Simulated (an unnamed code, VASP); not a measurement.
This is a calculation of Li2S for VASP 6.6.1.

Contents of INCAR:

```
ALGO = Normal
EDIFF = 1E-6
ENCUT = 750
GGA = PS
GGA_COMPAT = F
ISIF = 2
ISMEAR = -1
LASPH = T
LCHARG = F
LREAL = F
LWAVE = F
NBANDS = 13
NELM = 120
PREC = Accurate
SIGMA = 0.05
```

KPOINTS

```
k-points
0
Gamma
  8 8 8
```

The input POSCAR:

```
Li2S
1.0
    0.0000000000      2.9002886734      2.9002886734
    2.9002886734      0.0000000000      2.9002886734
    2.9002886734      2.9002886734      0.0000000000
S Li
1 2
Direct
    0.0000000000      0.0000000000      0.0000000000
    0.7500000000      0.7500000000      0.7500000000
    0.2500000000      0.2500000000      0.2500000000
```

Potentials or basis: VASP PAW PBE potentials, release 64 (S, Li_sv).

Command:

```sh
$ cat potpaw_PBE.64/S/POTCAR potpaw_PBE.64/Li_sv/POTCAR > POTCAR
$ mpirun -np 1 vasp_std > vasp.out
```

**Question.** Translate it to the unnamed code. Potentials there: all-electron LAPW, scalar-relativistic.

**Answer.** As run (the cutoff follows the program's own potentials):

The input input.yaml:

```yaml
crystal:
  lattice:
    - [0.0, 2.9002886734, 2.9002886734]
    - [2.9002886734, 0.0, 2.9002886734]
    - [2.9002886734, 2.9002886734, 0.0]
  atoms:
    - { symbol: S, position: [0.0, 0.0, 0.0] }
    - { symbol: Li, position: [0.75, 0.75, 0.75] }
    - { symbol: Li, position: [0.25, 0.25, 0.25] }
kpoints:
  mp_grid: { grid: [8, 8, 8] }
scf:
  occupations: { method: fermi_dirac, width: 0.05 }
hamiltonian:
  xc: pbesol
  pseudopotentials: { kind: all_electron, lapw: { basis_error: 0.001 } }
output:
  forces: true
  stress: true
  eigenvalues: true
```

Potentials or basis: all-electron LAPW, scalar-relativistic.

Run with:

```bash
$ dft run input.yaml --threads 2 --pin off --max-ram 8192MiB --backend cpu --events-out ev --progress --plain --runs-dir out
```

Both were run:

|  | VASP | unnamed code | unnamed code less VASP |
| --- | --- | --- | --- |
| gap on the k mesh at the Fermi level (eV) | 3.25 | 3.25 | +0.001 |
| least direct gap on the mesh (eV) | 3.84 | 3.84 | -0.002 |
| pressure (GPa) | -2.9 | -2.8 | +0.08 |

VASP's potentials were made for PBE, not for PBEsol. The unnamed code ran all-electron here, and VASP with PAW potentials.

Run times:

- unnamed code: 2.8 s of wall time on 2 threads of an Arm Neoverse N1, started by `dft run input.yaml --threads 2 --pin off --max-ram 8192MiB --backend cpu --events-out ev --progress --plain --runs-dir out`.

Each time is that of a single run on a shared host, so it is rough. A time includes anything else that the run computed. The unnamed code was a development build.
